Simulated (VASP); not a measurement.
A run of VASP 6.6.1 is set up as follows.

INCAR

```
ALGO     = Normal         # electronic algorithm
EDIFF    = 1E-6           # SCF threshold, eV
ENCUT    = 600            # plane-wave cutoff, eV
GGA      = PS             # functional
GGA_COMPAT= False        
ISIF     = 2              # what is computed and relaxed
ISMEAR   = -1             # smearing method
IVDW     = 13             # dispersion correction
LASPH    = True           # aspherical terms in the spheres
LCHARG   = False          # write CHGCAR
LREAL    = False          # projectors in reciprocal space
LWAVE    = False          # write WAVECAR
NBANDS   = 7              # bands
NELM     = 120            # most SCF steps
PREC     = Accurate       # precision mode
SIGMA    = 0.1            # smearing width, eV
```

File KPOINTS:

```
k-points
0
Gamma
  6 6 4
```

File POSCAR:

```
Mg
1.0
    3.3057010000      0.0000000000      0.0000000000
   -1.6528510000      2.8628210000      0.0000000000
    0.0000000000      0.0000000000      5.2091000000
Mg
1
Direct
    0.3333333333      0.6666666667      0.4967400000
```

Potentials or basis: VASP PAW PBE potentials, release 64 (Mg).

Command:

```bash
$ cat potpaw_PBE.64/Mg/POTCAR > POTCAR
$ mpirun -np 1 vasp_std > vasp.out
```

Predict the pressure.

-3.0 GPa.

What does it give for the band gap on the k mesh?

Zero (band 1 reaches 0.97 eV, above the bottom of band 2 at -1.45 eV).

Estimate the dispersion energy per atom.

-0.042 eV.

Stress tensor (GPa, compression positive):
```
-3.69  0.00  0.00
 0.00 -3.69  0.00
 0.00  0.00 -1.60
```

Caveat: the k points lie up to 0.37 Å⁻¹ apart; the PAW data sets were made with another functional, which shifts forces and pressure a little; pairwise dispersion overbinds metals, which lowers pressure and volume.

The PBEsol+D4 single point behind this needed 17 s of wall time on one MPI rank of AMD EPYC 7R13. The host was shared, so the time is rough.
